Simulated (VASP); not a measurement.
Here is a VASP 6.6.1 calculation.

INCAR

```
SYSTEM = Hf
  PREC = Accurate
  ENCUT = 500
  EDIFF = 1E-6
  ISMEAR = 0
  SIGMA = 0.1
  LREAL = .FALSE.
  LASPH = .TRUE.
  NELM = 120
  ALGO = Normal
  ISIF = 2
  LWAVE = .FALSE.
  LCHARG = .FALSE.
  GGA = PS
  NBANDS = 11
  GGA_COMPAT = .FALSE.
```

The input KPOINTS:

```
regular mesh
0
G
  18 18 18
  0 0 0
```

File POSCAR:

```
Hf
1.0
   -1.5829568800      1.5829568800      1.5829568800
    1.5829568800     -1.5829568800      1.5829568800
    1.5829568800      1.5829568800     -1.5829568800
Hf
1
Direct
    0.0000000000      0.0000000000      0.0000000000
```

Potentials or basis: VASP PAW PBE potentials, release 64 (Hf_pv).

Launch:

```bash
$ cat potpaw_PBE.64/Hf_pv/POTCAR > POTCAR
$ mpirun -np 1 vasp_std > vasp.out
```

Q: Predict the band gap on the k mesh.

A: Zero (bands 5 and 6 overlap by 2.77 eV).

Q: Predict the pressure.

A: 49.9 GPa.

Caveat: the cell stands under pressure; the PAW data sets were made with another functional, which shifts forces and pressure a little; spin-orbit coupling is left out, which moves the levels of the heavy elements.

The PBEsol single point behind this needed 13 s (wall time) on one MPI rank of Intel Xeon 8259CL. The host was shared with other jobs, which can slow a run.
